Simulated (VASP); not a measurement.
# Br (Pm-3m) in VASP: further runs

Runs on Br. Level: LDA. Tasks: single point.

Everything below comes from runs of VASP 6.6.1. Logs are shortened: lines on timing, memory, paths and dates and some standing lists are left out, and cuts for length are marked.

### 1 The cell of the first run

The structure is cubic, space group Pm-3m (No. 221). Conventional cell: a = 2.625 Å, b = 2.625 Å, c = 2.625 Å, α = 90.00°, β = 90.00°, γ = 90.00°. Within 3.5 Å of Br (site symmetry m-3m) lie 6 Br at 2.63 Å.

### 2 Single point, LDA (18.10 Å³/atom)

INCAR reads:

```
PREC     = Accurate       # precision mode
ENCUT    = 500            # plane-wave cutoff, eV
EDIFF    = 1E-6           # SCF threshold, eV
ISMEAR   = -1             # smearing method
SIGMA    = 0.1            # smearing width, eV
LREAL    = F              # projectors in reciprocal space
LASPH    = T              # aspherical terms in the spheres
NELM     = 120            # most SCF steps
ALGO     = Normal         # electronic algorithm
ISIF     = 2              # what is computed and relaxed
LWAVE    = F              # write WAVECAR
LCHARG   = F              # write CHGCAR
NBANDS   = 10             # bands
GGA_COMPAT= F
```

KPOINTS reads:

```
Automatic mesh
0
Gamma
  12 12 12
```

POSCAR reads:

```
Br
1.0
    2.6254218465      0.0000000000      0.0000000000
    0.0000000000      2.6254218465      0.0000000000
    0.0000000000      0.0000000000      2.6254218465
Br
1
Direct
    0.0000000000      0.0000000000      0.0000000000
```

Potentials or basis: VASP PAW LDA potentials, release 64 (Br).

Command:

```
$ cat potpaw_LDA.64/Br/POTCAR > POTCAR
$ mpirun -np 1 vasp_std > vasp.out
```

OUTCAR:

```text
PREC = Accurate
   ENCUT = 500
   EDIFF = 1E-6
   ISMEAR = -1
   LREAL = F
   LASPH = T
   NELM = 120
   ISIF = 2

 ion  position               nearest neighbor table
   1  0.000  0.000  0.000-

  LATTYP: Found a simple cubic cell.
 ALAT       =     2.6254218465

  Lattice vectors:

 A1 = (   2.6254218465,   0.0000000000,   0.0000000000)
 A2 = (   0.0000000000,   2.6254218465,   0.0000000000)
 A3 = (   0.0000000000,   0.0000000000,   2.6254218465)

Analysis of symmetry for initial positions (statically):
=====================================================================
 Subroutine PRICEL returns:
 Original cell was already a primitive cell.

 Routine SETGRP: Setting up the symmetry group for a
 simple cubic supercell.

 Subroutine GETGRP returns: Found 48 space group operations
 (whereof 48 operations were pure point group operations)
 out of a pool of 48 trial point group operations.

The static configuration has the point symmetry O_h .

Analysis of symmetry for dynamics (positions and initial velocities):
=====================================================================
 Subroutine PRICEL returns:
 Original cell was already a primitive cell.

 Routine SETGRP: Setting up the symmetry group for a
 simple cubic supercell.

 Subroutine GETGRP returns: Found 48 space group operations
 (whereof 48 operations were pure point group operations)
 out of a pool of 48 trial point group operations.

The dynamic configuration has the point symmetry O_h .

 Subroutine INISYM returns: Found 48 space group operations
 (whereof 48 operations are pure point group operations),
 and found     1 'primitive' translations

----------------------------------------------------------------------------------------

                                     Primitive cell

  volume of cell :      18.0966

  direct lattice vectors                    reciprocal lattice vectors
     2.625421847  0.000000000  0.000000000     0.380891170  0.000000000  0.000000000
     0.000000000  2.625421847  0.000000000     0.000000000  0.380891170  0.000000000
     0.000000000  0.000000000  2.625421847     0.000000000  0.000000000  0.380891170

  length of vectors
     2.625421847  2.625421847  2.625421847     0.380891170  0.380891170  0.380891170

  position of ions in fractional coordinates (direct lattice)
     0.000000000  0.000000000  0.000000000

  ion indices of the primitive-cell ions
   primitive index   ion index
                 1           1

----------------------------------------------------------------------------------------

 KPOINTS: Automatic mesh

Automatic generation of k-mesh.
 Grid dimensions read from file:
 generate k-points for:   12   12   12

 Generating k-lattice:

  Cartesian coordinates                     Fractional coordinates (reciprocal lattice)
     0.031740931  0.000000000  0.000000000     0.083333333  0.000000000  0.000000000
     0.000000000  0.031740931  0.000000000     0.000000000  0.083333333  0.000000000
     0.000000000  0.000000000  0.031740931     0.000000000  0.000000000  0.083333333

  Length of vectors
     0.031740931  0.031740931  0.031740931

  Shift w.r.t. Gamma in fractional coordinates (k-lattice)
     0.000000000  0.000000000  0.000000000

 Subroutine IBZKPT returns following result:
 ===========================================

 Found     84 irreducible k-points:

 Following reciprocal coordinates:
            Coordinates               Weight
  0.000000  0.000000  0.000000      1.000000
  0.083333  0.000000  0.000000      6.000000
  0.166667  0.000000  0.000000      6.000000
  0.250000  0.000000  0.000000      6.000000
  0.333333  0.000000  0.000000      6.000000
  0.416667  0.000000  0.000000      6.000000
[... 16 lines left out ...]
  0.333333  0.333333  0.000000     12.000000
  0.416667  0.333333  0.000000     24.000000
 [... further k-points ...]
   k-points           NKPTS =     84   k-points in BZ     NKDIM =     84   number of bands    NBANDS=     10
   number of dos      NEDOS =    301   number of ions     NIONS =      1
   total plane-waves  NPLWV =   8000
   dimension x,y,z NGX =    20 NGY =   20 NGZ =   20
   dimension x,y,z NGXF=    40 NGYF=   40 NGZF=   40
   ions per type =               1
   NGX,Y,Z   is equivalent  to a cutoff of  12.66, 12.66, 12.66 a.u.
   NGXF,Y,Z  is equivalent  to a cutoff of  25.33, 25.33, 25.33 a.u.
 SYSTEM =  unknown system
   PREC   = accura    normal or accurate (medium, high low for compatibility)
   ISTART =      0    job   : 0-new  1-cont  2-samecut
   ICHARG =      2    charge: 1-file 2-atom 10-const
   ISPIN  =      1    spin polarized calculation?
   LNONCOLLINEAR =      F non collinear calculations
   LSORBIT =      F    spin-orbit coupling
   LASPH  =      T    aspherical Exc in radial PAW
   ENCUT  =  500.0 eV  36.75 Ry    6.06 a.u.   4.79  4.79  4.79*2*pi/ulx,y,z
   NELM   =    120;   NELMIN=  2; NELMDL= -5     # of ELM steps
   EDIFF  = 0.1E-05   stopping-criterion for ELM
   LREAL  =      F    real-space projection
   EDIFFG = 0.1E-04   stopping-criterion for IOM
   NSW    =      0    number of steps for IOM
   IBRION =     -1    ionic relax: 0-MD 1-quasi-New 2-CG
   NFREE  =      0    steps in history (QN), initial steepest desc. (CG)
   ISIF   =      2    stress and relaxation
   ISYM   =      2    0-nonsym 1-usesym 2-fastsym
   POTIM  = 0.5000    time-step for ionic-motion
   TEBEG  =    0.0;   TEEND  =   0.0 temperature during run
   PSTRESS=    0.0 pullay stress
   NELECT =       7.0000    total number of electrons
   NUPDOWN=      -1.0000    fix difference up-down
   EMIN   =  10.00;   EMAX   =-10.00  energy-range for DOS
   EFERMI =   0.00;   METHOD = LEGACY
   ISMEAR =    -1;   SIGMA  =   0.10  broadening in eV -4-tet -1-fermi 0-gaus
   EFERMI_NEDOS =   21; number of points for ismear=-14 and -15
   IALGO  =     38    algorithm
   IMIX   =      4    mixing-type and parameters
     AMIX     =   0.40;   BMIX     =  1.00
     AMIX_MAG =   1.60;   BMIX_MAG =  1.00
  volume/ion in A,a.u.               =      18.10       122.12
  Fermi-wavevector in a.u.,A,eV,Ry     =   1.192820  2.254104 19.358650  1.422821
  Thomas-Fermi vector in A             =   2.328850
   LORBIT       =      0    0 simple, 1 ext, 2 COOP (PROOUT), +10 PAW based schemes
   GGA     = CA    functional components
   LHFCALC =     F    Hartree Fock is set to
   AEXX    =    0.0000 exact exchange contribution
   IVDW    =     0    specifies the selected vdW correction
   LEPSILON=     F    determine dielectric tensor
   LRPA    =     F    only Hartree local field effects (RPA)
 non-spin polarized calculation
  energy-cutoff  :      500.00
  volume of cell :       18.10
 maximum number of plane-waves:       480
 NGX is ok and might be reduce to    20

 number of electron       7.0000001 magnetization

 Free energy of the ion-electron system (eV)
  ---------------------------------------------------
  ext. energy  EPLUGINS =         0.00000000
  ---------------------------------------------------
  free energy    TOTEN  =        -0.96960979 eV

  energy without entropy =       -0.94856752  energy(sigma->0) =       -0.95908866

 E-fermi :   7.9169     XC(G=0): -11.2215

 val. band max:        7.8968832027   @ k =   0.5000   0.5000   0.1667
 cond. band min:       7.9318018791   @ k =   0.1667   0.0833   0.0000
 fundamental gap:      0.0349186764
 Fermi energy:         7.9168912771

 k-point     1 :       0.0000    0.0000    0.0000
  band No.  band energies     occupation
      1     -12.4055      2.00000
      2       7.5002      1.96947
      3       7.5002      1.96947
      4       7.5002      1.96947
      5      14.8330      0.00000
      6      14.8330      0.00000
      7      15.3342      0.00000
      8      31.3085      0.00000
      9      31.3085      0.00000
     10      31.3085      0.00000

 k-point     2 :       0.0833    0.0000    0.0000
  band No.  band energies     occupation
      1     -12.2901      2.00000
      2       6.3310      2.00000
      3       7.5893      1.92719
      4       7.5893      1.92719
      5      14.9472      0.00000
      6      15.2764      0.00000
      7      16.4294      0.00000
      8      29.4777      0.00000
      9      29.4777      0.00000
     10      31.3951      0.00000

 k-point     3 :       0.1667    0.0000    0.0000
  band No.  band energies     occupation
      1     -11.9534      2.00000
      2       4.0778      2.00000
      3       7.8438      1.35020
      4       7.8438      1.35020
      5      15.2813      0.00000
      6      15.7162      0.00000
      7      19.2776      0.00000
      8      27.0029      0.00000
      9      27.0029      0.00000
     10      30.1637      0.00000

 k-point     4 :       0.2500    0.0000    0.0000
  band No.  band energies     occupation
      1     -11.4282      2.00000
      2       1.7891      2.00000
      3       8.2219      0.09041
      4       8.2219      0.09041
      5      15.8041      0.00000
      6      16.3993      0.00000
      7      22.0959      0.00000
      8      24.7961      0.00000
      9      24.7961      0.00000
     10      28.7183      0.00000

 k-point     5 :       0.3333    0.0000    0.0000
  band No.  band energies     occupation
      1     -10.7924      2.00000
      2      -0.1818      2.00000
      3       8.6447      0.00138
      4       8.6447      0.00138
      5      16.4411      0.00000
      6      17.3402      0.00000
      7      22.8015      0.00000
      8      23.0389      0.00000
      9      23.0389      0.00000
     10      26.7790      0.00000

 k-point     6 :       0.4167    0.0000    0.0000
  band No.  band energies     occupation
      1     -10.2124      2.00000
      2      -1.5832      2.00000
      3       8.9912      0.00004
      4       8.9912      0.00004
      5      17.0284      0.00000
      6      18.5162      0.00000
      7      21.5863      0.00000
      8      21.8838      0.00000
      9      21.8838      0.00000
     10      25.3266      0.00000
[... 183 lines left out ...]
 k-point    21 :       0.4167    0.2500    0.0000
  band No.  band energies     occupation
      1      -9.2399      2.00000
      2      -0.6647      2.00000
      3       3.7167      2.00000
      4       9.6622      0.00000
      5      13.5886      0.00000
      6      19.0104      0.00000
      7      22.8490      0.00000
      8      24.1751      0.00000
      9      25.5213      0.00000
     10      26.9293      0.00000

 k-point    22 :       0.5000    0.2500    0.0000
  band No.  band energies     occupation
      1      -8.9895      2.00000
      2      -1.1886      2.00000
      3       3.9166      2.00000
      4       9.7925      0.00000
      5      13.1348      0.00000
      6      19.4093      0.00000
      7      22.4585      0.00000
      8      23.6679      0.00000
      9      25.6742      0.00000
     10      27.1400      0.00000

 k-point    23 :       0.3333    0.3333    0.0000
  band No.  band energies     occupation
      1      -9.1850      2.00000
      2       1.2393      2.00000
      3       1.3563      2.00000
      4       9.7268      0.00000
      5      12.9373      0.00000
      6      19.0061      0.00000
      7      24.2632      0.00000
      8      25.0272      0.00000
      9      25.7726      0.00000
     10      26.3962      0.00000

 k-point    24 :       0.4167    0.3333    0.0000
  band No.  band energies     occupation
      1      -8.6060      2.00000
      2      -0.0868      2.00000
      3       1.7990      2.00000
      4      10.0487      0.00000
      5      11.6299      0.00000
      6      19.8148      0.00000
      7      23.4781      0.00000
      8      25.0494      0.00000
      9      25.2435      0.00000
     10      26.7783      0.00000

 [... further k-points ...]

------------------------ aborting loop because EDIFF is reached ----------------------------------------

  FORCE on cell =-STRESS in cart. coord.  units (eV):
  Direction    XX          YY          ZZ          XY          YZ          ZX
  --------------------------------------------------------------------------------------
  -------------------------------------------------------------------------------------
  Total        5.1211469      5.1211469      5.1211469      0.0000000     -0.0000000      0.0000000
  in kB      453.3989735    453.3989735    453.3989735      0.0000000     -0.0000000      0.0000000
  external PRESSURE =     453.3989735 kB  Pullay stress =       0.0000000 kB

 VOLUME and BASIS-vectors are now :
 -----------------------------------------------------------------------------
  energy-cutoff  :      500.00
  volume of cell :       18.10
      direct lattice vectors                 reciprocal lattice vectors
     2.625421847  0.000000000  0.000000000     0.380891170  0.000000000  0.000000000
     0.000000000  2.625421847  0.000000000     0.000000000  0.380891170  0.000000000
     0.000000000  0.000000000  2.625421847     0.000000000  0.000000000  0.380891170

 POSITION                                       TOTAL-FORCE (eV/Angst)
 -----------------------------------------------------------------------------------
      0.00000      0.00000      0.00000         0.000000      0.000000      0.000000
 -----------------------------------------------------------------------------------
    total drift:                               -0.000000     -0.000000      0.000000

  FREE ENERGIE OF THE ION-ELECTRON SYSTEM (eV)
  ---------------------------------------------------
  free  energy   TOTEN  =        -0.9696097925 eV

  energy  without entropy=       -0.9485675202  energy(sigma->0) =       -0.95908866
```

Wall time 6.5 s (1 thread of Intel Xeon (Emerald Rapids), shared host); peak memory 0.12 GiB.

What came out:

```yaml
Free_energy: -0.9696 eV
Pressure: 45.3 GPa
Band_gap_on_the_k_mesh: zero (an odd number of electrons rules out a gap without spin polarisation)
```

Levels at points of the mesh, in eV from the Fermi level:
```tsv
k point	band 1	band 2	band 3	band 4	band 5	band 6	band 7	band 8
(0.00, 0.00, 0.00)	-20.32	-0.42	-0.42	-0.42	6.92	6.92	7.42	23.39
(0.50, 0.00, 0.00)	-17.88	-10.03	1.21	1.21	9.37	11.67	12.48	13.56
(0.50, 0.50, 0.00)	-15.44	-7.80	-7.80	1.38	2.69	13.55	16.06	16.06
(0.50, 0.50, 0.50)	-12.93	-5.85	-5.85	-5.85	4.74	4.74	4.74	9.47
```

Caveat: the cell stands under pressure; an odd number of electrons without spin polarisation forces a metal; a magnetic or distorted state may lie lower.

### 3 Single point, LDA (26.61 Å³/atom)

This run uses another cell than the first one, of 26.61 Å³/atom.

INCAR reads:

```
ALGO = Normal
EDIFF = 1E-6
ENCUT = 500
GGA = CA
GGA_COMPAT = False
ISIF = 2
ISMEAR = -1
LASPH = True
LCHARG = False
LREAL = False
LWAVE = False
NBANDS = 10
NELM = 120
PREC = Accurate
SIGMA = 0.1
```

KPOINTS reads:

```
k-points
0
Gamma
  12 12 12
```

POSCAR reads:

```
Br
1.0
    2.9855851172      0.0000000000      0.0000000000
    0.0000000000      2.9855851172      0.0000000000
    0.0000000000      0.0000000000      2.9855851172
Br
1
Direct
    0.0000000000      0.0000000000      0.0000000000
```

Potentials or basis: VASP PAW LDA potentials, release 64 (Br).

Command:

```
$ cat potpaw_LDA.64/Br/POTCAR > POTCAR
$ mpirun -np 1 vasp_std > vasp.out
```

It took 14 s on 1 thread of Intel Xeon 8481C, shared host; peak memory 0.13 GiB.

Results (log left out):

```yaml
Free_energy: -1.8035 eV
Pressure: 0.1 GPa
Band_gap_on_the_k_mesh: zero (an odd number of electrons rules out a gap without spin polarisation)
```

Levels at points of the mesh, in eV from the Fermi level:
| k point | band 1 | band 2 | band 3 | band 4 | band 5 | band 6 | band 7 | band 8 |
| --- | --- | --- | --- | --- | --- | --- | --- | --- |
| (0.00, 0.00, 0.00) | -16.40 | -0.18 | -0.18 | -0.18 | 6.24 | 8.49 | 8.49 | 20.43 |
| (0.50, 0.00, 0.00) | -15.24 | -5.87 | 0.62 | 0.62 | 9.80 | 10.25 | 11.51 | 13.49 |
| (0.50, 0.50, 0.00) | -14.15 | -4.58 | -4.58 | 1.32 | 4.44 | 12.11 | 15.25 | 15.25 |
| (0.50, 0.50, 0.50) | -13.10 | -3.48 | -3.48 | -3.48 | 6.95 | 6.95 | 6.95 | 10.93 |

Caveat: an odd number of electrons without spin polarisation forces a metal; a magnetic or distorted state may lie lower.

The gap in the log of VASP goes by the Fermi energy; the results here count the filled bands.